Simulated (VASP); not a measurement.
Input of a VASP 6.6.1 run:

Contents of INCAR:

```
  ALGO = Normal
  EDIFF = 1E-7
  ENCUT = 520
  GGA = PE
  ISIF = 2
  ISMEAR = -1
  LASPH = T
  LCHARG = F
  LREAL = F
  LWAVE = F
  NBANDS = 12
  NELM = 100
  PREC = Accurate
  SIGMA = 0.15
```

The input KPOINTS:

```
k-points
0
Gamma
  6 6 6
```

POSCAR

```
NaB
1.0
   -0.0491500000      2.7653000000      2.6300700000
    2.6486400000     -0.0261400000      2.6070700000
    2.6305600000      2.7242100000     -0.0080600000
Na B
1 1
Direct
    0.9879100000      0.0027100000      0.0092500000
    0.5029100000      0.4706700000      0.5217600000
```

Potentials or basis: VASP PAW PBE potentials, release 64 (Na_pv, B).

Launch:

```bash
$ cat potpaw_PBE.64/Na_pv/POTCAR potpaw_PBE.64/B/POTCAR > POTCAR
$ mpirun -np 1 vasp_std > vasp.out
```

Question: Estimate the largest force.

Answer: 0.227 eV/Å.

Question: What does it give for the pressure?

Answer: 0.7 GPa.

Question: What does it give for the band gap on the k mesh?

Answer: Zero (bands 5 and 6 overlap by 2.98 eV).

Forces in eV/Å, atoms in the order of the input:
```
Na  -0.136  0.126 -0.130
B    0.136 -0.126  0.130
```

Cost: the PBE single point behind this (2 atoms in its input) needed 68 s (wall time) on one MPI rank of AMD EPYC 7R13. The host was shared with other jobs, which can slow a run.
